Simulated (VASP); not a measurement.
# Fe (Im-3m) in VASP: further runs

Fe is run at these levels: PBE; tasks: single point.

All numbers are computed with VASP 6.6.1; they aren't measurements. Logs are shortened: lines on timing, memory, paths and dates and some standing lists are left out, and cuts for length are marked.

### Step 1. The cell of the first run

It takes space group Im-3m (No. 229, cubic). Conventional cell: a = 2.867 Å, b = 2.867 Å, c = 2.867 Å, α = 90.00°, β = 90.00°, γ = 90.00°. Within 3.3 Å of Fe (site symmetry m-3m) lie 14 Fe at 2.48 to 2.87 Å.

### Step 2. Single point, PBE

Contents of INCAR:

```
SYSTEM = Fe
PREC = Accurate
ENCUT = 600
EDIFF = 1E-6
ISMEAR = 0
SIGMA = 0.1
LREAL = .False.
LASPH = .True.
NELM = 120
ALGO = Normal
ISIF = 2
LWAVE = .False.
LCHARG = .True.
GGA = PE
LELF = .True.
LVHAR = .True.
NBANDS = 10
GGA_COMPAT = .False.
```

Contents of KPOINTS:

```
regular mesh
0
Gamma
  7 7 7
  0 0 0
```

Contents of POSCAR:

```
Fe
1.0
   -1.4333000000      1.4333000000      1.4333000000
    1.4333000000     -1.4333000000      1.4333000000
    1.4333000000      1.4333000000     -1.4333000000
Fe
1
Direct
    0.0000000000      0.0000000000      0.0000000000
```

Potentials or basis: VASP PAW PBE potentials, release 64 (Fe).

The run is started by

```sh
> cat potpaw_PBE.64/Fe/POTCAR > POTCAR
> mpirun -np 1 vasp_std > vasp.out
```

OUTCAR:

```text
SYSTEM = Fe
   PREC = Accurate
   ENCUT = 600
   EDIFF = 1E-6
   ISMEAR = 0
   LREAL = .False.
   LASPH = .True.
   NELM = 120
   ISIF = 2
   GGA = PE

 ion  position               nearest neighbor table
   1  0.000  0.000  0.000-

  LATTYP: Found a body centered cubic cell.
 ALAT       =     2.8666000000

  Lattice vectors:

 A1 = (  -1.4333000000,   1.4333000000,   1.4333000000)
 A2 = (   1.4333000000,  -1.4333000000,   1.4333000000)
 A3 = (   1.4333000000,   1.4333000000,  -1.4333000000)

Analysis of symmetry for initial positions (statically):
=====================================================================
 Subroutine PRICEL returns:
 Original cell was already a primitive cell.

 Routine SETGRP: Setting up the symmetry group for a
 body centered cubic supercell.

 Subroutine GETGRP returns: Found 48 space group operations
 (whereof 48 operations were pure point group operations)
 out of a pool of 48 trial point group operations.

The static configuration has the point symmetry O_h .

Analysis of symmetry for dynamics (positions and initial velocities):
=====================================================================
 Subroutine PRICEL returns:
 Original cell was already a primitive cell.

 Routine SETGRP: Setting up the symmetry group for a
 body centered cubic supercell.

 Subroutine GETGRP returns: Found 48 space group operations
 (whereof 48 operations were pure point group operations)
 out of a pool of 48 trial point group operations.

The dynamic configuration has the point symmetry O_h .

 Subroutine INISYM returns: Found 48 space group operations
 (whereof 48 operations are pure point group operations),
 and found     1 'primitive' translations

----------------------------------------------------------------------------------------

                                     Primitive cell

  volume of cell :      11.7780

  direct lattice vectors                    reciprocal lattice vectors
    -1.433300000  1.433300000  1.433300000     0.000000000  0.348845322  0.348845322
     1.433300000 -1.433300000  1.433300000     0.348845322  0.000000000  0.348845322
     1.433300000  1.433300000 -1.433300000     0.348845322  0.348845322  0.000000000

  length of vectors
     2.482548422  2.482548422  2.482548422     0.493341786  0.493341786  0.493341786

  position of ions in fractional coordinates (direct lattice)
     0.000000000  0.000000000  0.000000000

  ion indices of the primitive-cell ions
   primitive index   ion index
                 1           1

----------------------------------------------------------------------------------------

 KPOINTS: regular mesh

Automatic generation of k-mesh.
 Grid dimensions read from file:
 generate k-points for:    7    7    7

 Generating k-lattice:

  Cartesian coordinates                     Fractional coordinates (reciprocal lattice)
     0.000000000  0.049835046  0.049835046     0.142857143  0.000000000  0.000000000
     0.049835046  0.000000000  0.049835046     0.000000000  0.142857143  0.000000000
     0.049835046  0.049835046  0.000000000     0.000000000  0.000000000  0.142857143

  Length of vectors
     0.070477398  0.070477398  0.070477398

  Shift w.r.t. Gamma in fractional coordinates (k-lattice)
     0.000000000  0.000000000  0.000000000

 Subroutine IBZKPT returns following result:
 ===========================================

 Found     20 irreducible k-points:

 Following reciprocal coordinates:
            Coordinates               Weight
  0.000000  0.000000  0.000000      1.000000
  0.142857  0.000000  0.000000     12.000000
  0.285714  0.000000  0.000000     12.000000
  0.428571  0.000000  0.000000     12.000000
  0.142857  0.142857  0.000000     24.000000
  0.285714  0.142857  0.000000     48.000000
[... 12 lines left out ...]
 -0.428571 -0.428571  0.285714      8.000000
 -0.428571  0.428571  0.428571      6.000000
   k-points           NKPTS =     20   k-points in BZ     NKDIM =     20   number of bands    NBANDS=     10
   number of dos      NEDOS =    301   number of ions     NIONS =      1
   total plane-waves  NPLWV =   8000
   dimension x,y,z NGX =    20 NGY =   20 NGZ =   20
   dimension x,y,z NGXF=    40 NGYF=   40 NGZF=   40
   ions per type =               1
   NGX,Y,Z   is equivalent  to a cutoff of  13.39, 13.39, 13.39 a.u.
   NGXF,Y,Z  is equivalent  to a cutoff of  26.79, 26.79, 26.79 a.u.
 SYSTEM =  Fe
   PREC   = accura    normal or accurate (medium, high low for compatibility)
   ISTART =      0    job   : 0-new  1-cont  2-samecut
   ICHARG =      2    charge: 1-file 2-atom 10-const
   ISPIN  =      1    spin polarized calculation?
   LNONCOLLINEAR =      F non collinear calculations
   LSORBIT =      F    spin-orbit coupling
   LASPH  =      T    aspherical Exc in radial PAW
   ENCUT  =  600.0 eV  44.10 Ry    6.64 a.u.   4.96  4.96  4.96*2*pi/ulx,y,z
   NELM   =    120;   NELMIN=  2; NELMDL= -5     # of ELM steps
   EDIFF  = 0.1E-05   stopping-criterion for ELM
   LREAL  =      F    real-space projection
   EDIFFG = 0.1E-04   stopping-criterion for IOM
   NSW    =      0    number of steps for IOM
   IBRION =     -1    ionic relax: 0-MD 1-quasi-New 2-CG
   NFREE  =      0    steps in history (QN), initial steepest desc. (CG)
   ISIF   =      2    stress and relaxation
   ISYM   =      2    0-nonsym 1-usesym 2-fastsym
   POTIM  = 0.5000    time-step for ionic-motion
   TEBEG  =    0.0;   TEEND  =   0.0 temperature during run
   PSTRESS=    0.0 pullay stress
   NELECT =       8.0000    total number of electrons
   NUPDOWN=      -1.0000    fix difference up-down
   EMIN   =  10.00;   EMAX   =-10.00  energy-range for DOS
   EFERMI =   0.00;   METHOD = LEGACY
   ISMEAR =     0;   SIGMA  =   0.10  broadening in eV -4-tet -1-fermi 0-gaus
   EFERMI_NEDOS =   21; number of points for ismear=-14 and -15
   IALGO  =     38    algorithm
   IMIX   =      4    mixing-type and parameters
     AMIX     =   0.40;   BMIX     =  1.00
     AMIX_MAG =   1.60;   BMIX_MAG =  1.00
  volume/ion in A,a.u.               =      11.78        79.48
  Fermi-wavevector in a.u.,A,eV,Ry     =   1.439067  2.719443 28.176499  2.070914
  Thomas-Fermi vector in A             =   2.557964
   LORBIT       =      0    0 simple, 1 ext, 2 COOP (PROOUT), +10 PAW based schemes
   GGA     = PE    functional components
   LHFCALC =     F    Hartree Fock is set to
   AEXX    =    0.0000 exact exchange contribution
   IVDW    =     0    specifies the selected vdW correction
   LEPSILON=     F    determine dielectric tensor
   LRPA    =     F    only Hartree local field effects (RPA)
 non-spin polarized calculation
 Gauss-broadening in eV      SIGMA  =   0.10
  energy-cutoff  :      600.00
  volume of cell :       11.78
 maximum number of plane-waves:       410
   NGX =  9   NGY =  9   NGZ =  9

 number of electron       7.9999997 magnetization

 Free energy of the ion-electron system (eV)
  ---------------------------------------------------
  ext. energy  EPLUGINS =         0.00000000
  ---------------------------------------------------
  free energy    TOTEN  =        -7.65264641 eV

  energy without entropy =       -7.63229345  energy(sigma->0) =       -7.64246993

 E-fermi :   5.4599     XC(G=0): -12.9605

 val. band max:        5.4574955567   @ k =   0.0000   0.0000   0.0000
 cond. band min:       5.4780931470   @ k =   0.1429   0.0000   0.0000
 fundamental gap:      0.0205975903
 Fermi energy:         5.4598969394

 k-point     1 :       0.0000    0.0000    0.0000
  band No.  band energies     occupation
      1      -2.7031      2.00000
      2       3.9822      2.00000
      3       3.9822      2.00000
      4       3.9822      2.00000
      5       5.4575      1.02715
      6       5.4575      1.02709
      7      30.0079      0.00000
      8      30.0079      0.00000
      9      30.0079      0.00000
     10      35.0101      0.00000

 k-point     2 :       0.1429    0.0000    0.0000
  band No.  band energies     occupation
      1      -1.9000      2.00000
      2       3.7636      2.00000
      3       3.9311      2.00000
      4       4.4126      2.00000
      5       5.2788      1.98959
      6       5.4781      0.79692
      7      25.9420      0.00000
      8      28.6225      0.00000
      9      29.5485      0.00000
     10      32.5202      0.00000

 k-point     3 :       0.2857    0.0000    0.0000
  band No.  band energies     occupation
      1       0.0804      2.00000
      2       3.2952      2.00000
      3       3.8252      2.00000
      4       5.2631      1.99461
      5       5.4800      0.77569
      6       5.5522      0.19190
      7      19.4882      0.00000
      8      25.6484      0.00000
      9      28.3098      0.00000
     10      28.9244      0.00000

 k-point     4 :       0.4286    0.0000    0.0000
  band No.  band energies     occupation
      1       1.2123      2.00000
      2       2.9400      2.00000
      3       5.2390      1.99821
      4       5.5320      0.30766
      5       5.6415      0.01023
      6       6.4728      0.00000
      7      14.0616      0.00000
      8      23.7689      0.00000
      9      25.7217      0.00000
     10      28.6071      0.00000
[... 170 lines left out ...]
 k-point    18 :      -0.4286    0.4286    0.2857
  band No.  band energies     occupation
      1       2.1185      2.00000
      2       2.4033      2.00000
      3       4.7247      2.00000
      4       5.0970      2.00000
      5       6.2862      0.00000
      6      10.0945      0.00000
      7      15.4733      0.00000
      8      18.5526      0.00000
      9      22.3241      0.00000
     10      25.7225      0.00000

 k-point    19 :      -0.4286   -0.4286    0.2857
  band No.  band energies     occupation
      1       2.0621      2.00000
      2       2.0621      2.00000
      3       4.8040      2.00000
      4       6.0807      0.00000
      5       6.0807      0.00000
      6      13.8377      0.00000
      7      13.8377      0.00000
      8      15.1192      0.00000
      9      24.1892      0.00000
     10      24.1892      0.00000

 k-point    20 :      -0.4286    0.4286    0.4286
  band No.  band energies     occupation
      1       1.7291      2.00000
      2       1.7591      2.00000
      3       6.0215      0.00000
      4       6.0215      0.00000
      5       6.2431      0.00000
      6      13.0227      0.00000
      7      16.0301      0.00000
      8      16.0301      0.00000
      9      21.1861      0.00000
     10      22.4562      0.00000

------------------------ aborting loop because EDIFF is reached ----------------------------------------

  FORCE on cell =-STRESS in cart. coord.  units (eV):
  Direction    XX          YY          ZZ          XY          YZ          ZX
  --------------------------------------------------------------------------------------
  -------------------------------------------------------------------------------------
  Total       -1.7544556     -1.7544556     -1.7544556      0.0000000      0.0000000     -0.0000000
  in kB     -238.6611203   -238.6611203   -238.6611203      0.0000000      0.0000000     -0.0000000
  external PRESSURE =    -238.6611203 kB  Pullay stress =       0.0000000 kB

 VOLUME and BASIS-vectors are now :
 -----------------------------------------------------------------------------
  energy-cutoff  :      600.00
  volume of cell :       11.78
      direct lattice vectors                 reciprocal lattice vectors
    -1.433300000  1.433300000  1.433300000     0.000000000  0.348845322  0.348845322
     1.433300000 -1.433300000  1.433300000     0.348845322  0.000000000  0.348845322
     1.433300000  1.433300000 -1.433300000     0.348845322  0.348845322  0.000000000

 POSITION                                       TOTAL-FORCE (eV/Angst)
 -----------------------------------------------------------------------------------
      0.00000      0.00000      0.00000         0.000000      0.000000     -0.000000
 -----------------------------------------------------------------------------------
    total drift:                                0.000000      0.000000      0.000000

  FREE ENERGIE OF THE ION-ELECTRON SYSTEM (eV)
  ---------------------------------------------------
  free  energy   TOTEN  =        -7.6526464054 eV

  energy  without entropy=       -7.6322934543  energy(sigma->0) =       -7.64246993
```

Run time: 5.8 s. Hardware: 1 thread of Intel Xeon 8259CL, shared host; peak memory 0.12 GiB.

Results:

| Quantity | Value |
| --- | --- |
| Free energy | -7.6526 eV |
| Pressure | -23.9 GPa |
| Band gap on the k mesh | zero (band 4 reaches 6.08 eV, above the bottom of band 5 at 4.72 eV) |

Caveat: the k points lie up to 0.44 Å⁻¹ apart; the run has no spin polarisation.

### Step 3. Single point, PBE

Changes to INCAR since step 2:

```diff
@@ -12,6 +12,4 @@
 LWAVE = .False.
-LCHARG = .True.
+LCHARG = .False.
 GGA = PE
-LELF = .True.
-LVHAR = .True.
 NBANDS = 10
```

Contents of KPOINTS:

```
regular mesh
0
Gamma
  14 14 14
  0 0 0
```

POSCAR is that of step 2.

Potentials or basis: VASP PAW PBE potentials, release 64 (Fe).

The run is started by

```sh
> cat potpaw_PBE.64/Fe/POTCAR > POTCAR
> mpirun -np 1 vasp_std > vasp.out
```

It took 17 s on 1 thread of Intel Xeon 8259CL, shared host; peak memory 0.13 GiB.

It converged, with:

| Item | Value |
| --- | --- |
| Free energy | -7.6632 eV |
| Pressure | -24.0 GPa |
| Band gap on the k mesh | zero (band 4 reaches 6.37 eV, above the bottom of band 5 at 4.73 eV) |

Levels at points of the mesh, in eV from the Fermi level:
```csv
k point,band 2,band 3,band 4,band 5,band 6,band 7
"(0.00, 0.00, 0.00)",-1.52,-1.52,-1.52,-0.03,-0.03,24.50
"(0.50, 0.00, 0.00)",-2.61,-0.06,0.17,0.51,1.14,7.50
"(0.50, 0.50, 0.50)",-3.92,0.87,0.87,0.87,9.74,9.74
```

Caveat: the run has no spin polarisation. Spin polarisation is off, so any magnetic state and its effect on volume and gap are missing.

### Step 4. Single point, PBE

Contents of INCAR:

```
  ALGO = Normal
  EDIFF = 1E-6
  ENCUT = 600
  GGA = PE
  GGA_COMPAT = False
  ISIF = 2
  ISMEAR = 0
  LASPH = True
  LCHARG = False
  LREAL = False
  LWAVE = False
  NBANDS = 10
  NELM = 120
  PREC = Accurate
  SIGMA = 0.1
```

Contents of KPOINTS:

```
k-points
0
Gamma
  14 14 14
```

POSCAR is that of step 3.

The run is started by

```sh
> cat potpaw_PBE.64/Fe/POTCAR > POTCAR
> mpirun -np 1 vasp_std > vasp.out
```

It took 19 s on 1 thread of Intel Xeon 8259CL, shared host; peak memory 0.13 GiB.

It converged, with:

| Item | Value |
| --- | --- |
| Free energy | -7.6632 eV |
| Pressure | -24.0 GPa |
| Band gap on the k mesh | zero (band 4 reaches 6.37 eV, above the bottom of band 5 at 4.73 eV) |

Levels at points of the mesh, in eV from the Fermi level:
```csv
k point,band 1,band 2,band 3,band 4,band 5,band 6,band 7,band 8
"(0.00, 0.00, 0.00)",-8.21,-1.52,-1.52,-1.52,-0.03,-0.03,24.50,24.50
"(0.50, 0.00, 0.00)",-4.23,-2.61,-0.06,0.17,0.51,1.14,7.50,18.01
"(0.50, 0.50, 0.50)",-3.92,-3.92,0.87,0.87,0.87,9.74,9.74,9.74
```

Caveat: the run has no spin polarisation. Spin polarisation is off, so any magnetic state and its effect on volume and gap are missing.
